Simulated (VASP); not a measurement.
# TiB2 in VASP: relaxation of the atoms with PBE

Aim: the relaxation of the atoms of TiB2 with PBE.

Everything below comes from runs of VASP 6.6.1. Logs are shortened: lines on timing, memory, paths and dates and some standing lists are left out, and cuts for length are marked.

## (1) The cell of the first run

The cell holds a slab with vacuum, 12 atoms: a = 3.029 Å, b = 3.029 Å, c = 31.299 Å, α = 90.00°, β = 90.00°, γ = 120.00°.

## (2) Relaxation of the atoms, PBE

File INCAR:

```
SYSTEM = TiB2
PREC = Accurate ; ENCUT = 450
EDIFF = 1E-7 ; ISMEAR = 0
SIGMA = 0.1 ; LREAL = .FALSE.
LASPH = .TRUE. ; NELM = 120
ALGO = Normal ; ISIF = 2
LWAVE = .FALSE. ; LCHARG = .FALSE.
LDIPOL = .TRUE. ; IDIPOL = 3
DIPOL = 0.5 0.5 0.491 ; GGA = PE
IBRION = 2 ; NSW = 60
EDIFFG = -0.04 ; GGA_COMPAT = .FALSE.
NELMIN = 4 ; NELMDL = -8
```

File KPOINTS:

```
regular mesh
0
G
  12 12 1
  0 0 0
```

File POSCAR:

```
TiB2
1.0
    3.0291982000      0.0000000000      0.0000000000
   -1.5145991000      2.6233626000      0.0000000000
    0.0000000000      0.0000000000     31.2993997502
B Ti
8 4
Selective dynamics
Direct
    0.3333333300      0.6666666700      0.3194949449  F F F
    0.6666666700      0.3333333300      0.3194949449  F F F
    0.3333333300      0.6666666700      0.4226406867  F F F
    0.6666666700      0.3333333300      0.4226406867  F F F
    0.3333333300      0.6666666700      0.5257864378  T T T
    0.6666666700      0.3333333300      0.5257864378  T T T
    0.3333333300      0.6666666700      0.6289321889  T T T
    0.6666666700      0.3333333300      0.6289321889  T T T
    0.0000000000      0.0000000000      0.3710678111  F F F
    0.0000000000      0.0000000000      0.4742135622  F F F
    0.0000000000      0.0000000000      0.5773593133  T T T
    0.0000000000      0.0000000000      0.6805050551  T T T
```

Potentials or basis: VASP PAW PBE potentials, release 64 (B, Ti_sv).

Command:

```console
$ cat potpaw_PBE.64/B/POTCAR potpaw_PBE.64/Ti_sv/POTCAR > POTCAR
$ mpirun -np 1 vasp_std > vasp.out
```

OUTCAR:

```text
SYSTEM = TiB2
   PREC = Accurate
   ENCUT = 450
   EDIFF = 1E-7
   ISMEAR = 0
   LREAL = .FALSE.
   LASPH = .TRUE.
   NELM = 120
   ISIF = 2
   GGA = PE
   IBRION = 2
   NSW = 60
   EDIFFG = -0.04
   NELMIN = 4
   NELMDL = -8

 ion  position               nearest neighbor table
   1  0.333  0.667  0.319-   2 1.75   2 1.75   2 1.75   9 2.38   9 2.38   9 2.38
   2  0.667  0.333  0.319-   1 1.75   1 1.75   1 1.75   9 2.38   9 2.38   9 2.38
   3  0.333  0.667  0.423-   4 1.75   4 1.75   4 1.75  10 2.38   9 2.38  10 2.38  10 2.38   9 2.38
                             9 2.38
   4  0.667  0.333  0.423-   3 1.75   3 1.75   3 1.75  10 2.38   9 2.38  10 2.38  10 2.38   9 2.38
                             9 2.38
   5  0.333  0.667  0.526-   6 1.75   6 1.75   6 1.75  11 2.38  10 2.38  11 2.38  11 2.38  10 2.38
                            10 2.38
   6  0.667  0.333  0.526-   5 1.75   5 1.75   5 1.75  11 2.38  10 2.38  11 2.38  11 2.38  10 2.38
                            10 2.38
   7  0.333  0.667  0.629-   8 1.75   8 1.75   8 1.75  12 2.38  12 2.38  12 2.38  11 2.38  11 2.38
                            11 2.38
   8  0.667  0.333  0.629-   7 1.75   7 1.75   7 1.75  12 2.38  12 2.38  12 2.38  11 2.38  11 2.38
                            11 2.38
   9  0.000  0.000  0.371-   1 2.38   2 2.38   2 2.38   1 2.38   2 2.38   1 2.38   3 2.38   4 2.38
                             4 2.38   3 2.38   3 2.38   4 2.38
  10  0.000  0.000  0.474-   3 2.38   4 2.38   5 2.38   6 2.38   4 2.38   3 2.38   4 2.38   3 2.38
                             6 2.38   5 2.38   5 2.38   6 2.38
  11  0.000  0.000  0.577-   5 2.38   6 2.38   7 2.38   8 2.38   6 2.38   5 2.38   6 2.38   5 2.38
                             8 2.38   7 2.38   7 2.38   8 2.38
  12  0.000  0.000  0.681-   7 2.38   8 2.38   8 2.38   7 2.38   8 2.38   7 2.38

  LATTYP: Found a hexagonal cell.
 ALAT       =     3.0291982000
 C/A-ratio  =    10.3325691103

  Lattice vectors:

 A1 = (   3.0291982000,   0.0000000000,   0.0000000000)
 A2 = (  -1.5145991000,   2.6233626000,   0.0000000000)
 A3 = (   0.0000000000,   0.0000000000,  31.2993997502)

Analysis of symmetry for initial positions (statically):
=====================================================================
 Subroutine PRICEL returns:
 Original cell was already a primitive cell.

 Routine SETGRP: Setting up the symmetry group for a
 hexagonal supercell.

 Subroutine GETGRP returns: Found 12 space group operations
 (whereof 12 operations were pure point group operations)
 out of a pool of 24 trial point group operations.

The static configuration has the point symmetry C_6v.

Analysis of symmetry for dynamics (positions and initial velocities):
=====================================================================
 Subroutine PRICEL returns:
 Original cell was already a primitive cell.

 Routine SETGRP: Setting up the symmetry group for a
 hexagonal supercell.

 Subroutine GETGRP returns: Found 12 space group operations
 (whereof 12 operations were pure point group operations)
 out of a pool of 24 trial point group operations.

The dynamic configuration has the point symmetry C_6v.

Analysis of constrained symmetry for selective dynamics:
=====================================================================
 Subroutine PRICEL returns:
 Original cell was already a primitive cell.

 Routine SETGRP: Setting up the symmetry group for a
 hexagonal supercell.

 Subroutine GETGRP returns: Found 12 space group operations
 (whereof 12 operations were pure point group operations)
 out of a pool of 24 trial point group operations.

The constrained configuration has the point symmetry C_6v.

 Subroutine INISYM returns: Found 12 space group operations
 (whereof 12 operations are pure point group operations),
 and found     1 'primitive' translations

----------------------------------------------------------------------------------------

                                     Primitive cell

  volume of cell :     248.7265

  direct lattice vectors                    reciprocal lattice vectors
     3.029198200  0.000000000  0.000000000     0.330120360  0.190595078  0.000000000
[... 64 lines left out ...]
  0.083333  0.000000  0.000000      6.000000
  0.166667  0.000000  0.000000      6.000000
  0.250000  0.000000  0.000000      6.000000
  0.333333  0.000000  0.000000      6.000000
  0.416667  0.000000  0.000000      6.000000
[... 11 lines left out ...]
  0.333333  0.250000  0.000000     12.000000
  0.333333  0.333333  0.000000      2.000000
   k-points           NKPTS =     19   k-points in BZ     NKDIM =     19   number of bands    NBANDS=     43
   number of dos      NEDOS =    301   number of ions     NIONS =     12
   total plane-waves  NPLWV = 129024
   dimension x,y,z NGX =    24 NGY =   24 NGZ =  224
   dimension x,y,z NGXF=    48 NGYF=   48 NGZF=  448
   ions per type =               8   4
   NGX,Y,Z   is equivalent  to a cutoff of  13.17, 13.17, 11.90 a.u.
   NGXF,Y,Z  is equivalent  to a cutoff of  26.34, 26.34, 23.80 a.u.
 SYSTEM =  TiB2
   PREC   = accura    normal or accurate (medium, high low for compatibility)
   ISTART =      0    job   : 0-new  1-cont  2-samecut
   ICHARG =      2    charge: 1-file 2-atom 10-const
   ISPIN  =      1    spin polarized calculation?
   LNONCOLLINEAR =      F non collinear calculations
   LSORBIT =      F    spin-orbit coupling
   LASPH  =      T    aspherical Exc in radial PAW
   ENCUT  =  450.0 eV  33.07 Ry    5.75 a.u.   5.24  5.24 54.14*2*pi/ulx,y,z
   NELM   =    120;   NELMIN=  4; NELMDL= -8     # of ELM steps
   EDIFF  = 0.1E-06   stopping-criterion for ELM
   LREAL  =      F    real-space projection
   EDIFFG = -.4E-01   stopping-criterion for IOM
   NSW    =     60    number of steps for IOM
   IBRION =      2    ionic relax: 0-MD 1-quasi-New 2-CG
   NFREE  =      1    steps in history (QN), initial steepest desc. (CG)
   ISIF   =      2    stress and relaxation
   ISYM   =      2    0-nonsym 1-usesym 2-fastsym
   POTIM  = 0.5000    time-step for ionic-motion
   TEBEG  =    0.0;   TEEND  =   0.0 temperature during run
   PSTRESS=    0.0 pullay stress
   NELECT =      72.0000    total number of electrons
   NUPDOWN=      -1.0000    fix difference up-down
   EMIN   =  10.00;   EMAX   =-10.00  energy-range for DOS
   EFERMI =   0.00;   METHOD = LEGACY
   ISMEAR =     0;   SIGMA  =   0.10  broadening in eV -4-tet -1-fermi 0-gaus
   EFERMI_NEDOS =   21; number of points for ismear=-14 and -15
   IALGO  =     38    algorithm
   IMIX   =      4    mixing-type and parameters
     AMIX     =   0.40;   BMIX     =  1.00
     AMIX_MAG =   1.60;   BMIX_MAG =  1.00
  volume/ion in A,a.u.               =      20.73       139.87
  Fermi-wavevector in a.u.,A,eV,Ry     =   1.082958  2.046494 15.956889  1.172798
  Thomas-Fermi vector in A             =   2.219012
   LORBIT       =      0    0 simple, 1 ext, 2 COOP (PROOUT), +10 PAW based schemes
   GGA     = PE    functional components
   LHFCALC =     F    Hartree Fock is set to
   AEXX    =    0.0000 exact exchange contribution
   IVDW    =     0    specifies the selected vdW correction
   LEPSILON=     F    determine dielectric tensor
   LRPA    =     F    only Hartree local field effects (RPA)
 conjugate gradient relaxation of ions
 non-spin polarized calculation
 Gauss-broadening in eV      SIGMA  =   0.10
  energy-cutoff  :      450.00
  volume of cell :      248.73
 maximum number of plane-waves:      5436
 NGX is ok and might be reduce to    24

--------------------------------------- Ionic step        1  -------------------------------------------

 number of electron      72.0000003 magnetization

 Free energy of the ion-electron system (eV)
  ---------------------------------------------------
  ext. energy  EPLUGINS =         0.00000000
  ---------------------------------------------------
  free energy    TOTEN  =       -93.48962919 eV

  energy without entropy =      -93.45618107  energy(sigma->0) =      -93.47290513

------------------------ aborting loop because EDIFF is reached ----------------------------------------

  FORCE on cell =-STRESS in cart. coord.  units (eV):
  Direction    XX          YY          ZZ          XY          YZ          ZX
  --------------------------------------------------------------------------------------
  -------------------------------------------------------------------------------------
  Total       -1.4309130     -1.4309130     -2.4930840      0.0000000      0.0000000      0.0000000
  in kB       -9.2172591     -9.2172591    -16.0592580      0.0000000      0.0000000      0.0000000
  external PRESSURE =     -11.4979254 kB  Pullay stress =       0.0000000 kB
[... 27 lines left out ...]
  FREE ENERGIE OF THE ION-ELECTRON SYSTEM (eV)
  ---------------------------------------------------
  free  energy   TOTEN  =       -93.4896291938 eV

  energy  without entropy=      -93.4561810730  energy(sigma->0) =      -93.47290513

 dipolmoment           0.000000      0.000000      0.006180 electrons x Angstroem

--------------------------------------- Ionic step        2  -------------------------------------------

 number of electron      72.0000004 magnetization

------------------------ aborting loop because EDIFF is reached ----------------------------------------
[... 87 lines left out ...]
--------------------------------------- Ionic step        4  -------------------------------------------

 number of electron      72.0000003 magnetization

 dipolmoment           0.000000      0.000000     -0.070932 electrons x Angstroem

 Free energy of the ion-electron system (eV)
  ---------------------------------------------------
  ext. energy  EPLUGINS =         0.00000000
  ---------------------------------------------------
  free energy    TOTEN  =       -93.51999887 eV

  energy without entropy =      -93.48698736  energy(sigma->0) =      -93.50349311

 E-fermi :   0.8376     XC(G=0):  -5.9880

 val. band max:        0.8370901350   @ k =   0.1667   0.1667   0.0000
 cond. band min:       0.8430207966   @ k =   0.3333   0.0833   0.0000
 fundamental gap:      0.0059306616
 Fermi energy:         0.8375601594

 k-point     1 :       0.0000    0.0000    0.0000
  band No.  band energies     occupation
      1     -56.1649      2.00000
      2     -55.9542      2.00000
      3     -55.9401      2.00000
      4     -55.7383      2.00000
      5     -32.6727      2.00000
      6     -32.4433      2.00000
[... 863 lines left out ...]
     42       3.1356      0.00000
     43       3.3749      0.00000

------------------------ aborting loop because EDIFF is reached ----------------------------------------

 vacuum level on the upper side and lower side of the slab       (xc-potential included)        -0.801         0.785

  FORCE on cell =-STRESS in cart. coord.  units (eV):
  Direction    XX          YY          ZZ          XY          YZ          ZX
  --------------------------------------------------------------------------------------
  -------------------------------------------------------------------------------------
  Total       -1.0410809     -1.0410809     -1.4962062      0.0000000     -0.0000000      0.0000000
  in kB       -6.7061463     -6.7061464     -9.6378468      0.0000000     -0.0000000      0.0000000
  external PRESSURE =      -7.6833798 kB  Pullay stress =       0.0000000 kB
[... 27 lines left out ...]
  FREE ENERGIE OF THE ION-ELECTRON SYSTEM (eV)
  ---------------------------------------------------
  free  energy   TOTEN  =       -93.5199988692 eV

  energy  without entropy=      -93.4869873568  energy(sigma->0) =      -93.50349311

 reached required accuracy - stopping structural energy minimisation

 vacuum level on the upper side and lower side of the slab         5.507         7.122
```

Run time: 36 min. Hardware: 1 thread of Oxide Virtual Turin-like, shared host; peak memory 0.4 GiB.

What came out:

* Free energy: -93.5200 eV
* Energy gained by relaxing: 2.5 meV/atom
* Ionic steps: 4
* Band gap on the k mesh: zero (bands 36 and 37 overlap by 0.50 eV)

The path:
```tsv
step	energy change (eV)	largest force on free atoms (eV/Å)	pressure (GPa)
1	0.0000	0.7710	-1.15
2	-0.0277	0.2460	-0.89
3	-0.0299	0.0904	-0.78
4	-0.0304	0.0315	-0.77
```

Final structure:
```
B Ti
1.0
     3.02920    0.00000    0.00000
    -1.51460    2.62336    0.00000
     0.00000    0.00000   31.29940
B Ti
8 4
Cartesian
  0.0000 1.7489 10.0000
  1.5146 0.8745 10.0000
  0.0000 1.7489 13.2284
  1.5146 0.8745 13.2284
  0.0000 1.7489 16.4583
  1.5146 0.8745 16.4583
  0.0000 1.7489 19.7081
  1.5146 0.8745 19.7081
  0.0000 0.0000 11.6142
  0.0000 0.0000 14.8426
  0.0000 0.0000 18.0790
  0.0000 0.0000 21.2463
```

Levels at points of the mesh, in eV from the Fermi level:
```csv
k point,band 33,band 34,band 35,band 36,band 37,band 38,band 39,band 40
"(0.00, 0.00, 0.00)",0.10,0.14,0.14,0.18,0.18,0.69,0.69,1.08
"(0.50, 0.00, 0.00)",-1.94,-1.89,-1.76,-0.15,0.45,1.66,1.76,2.34
```
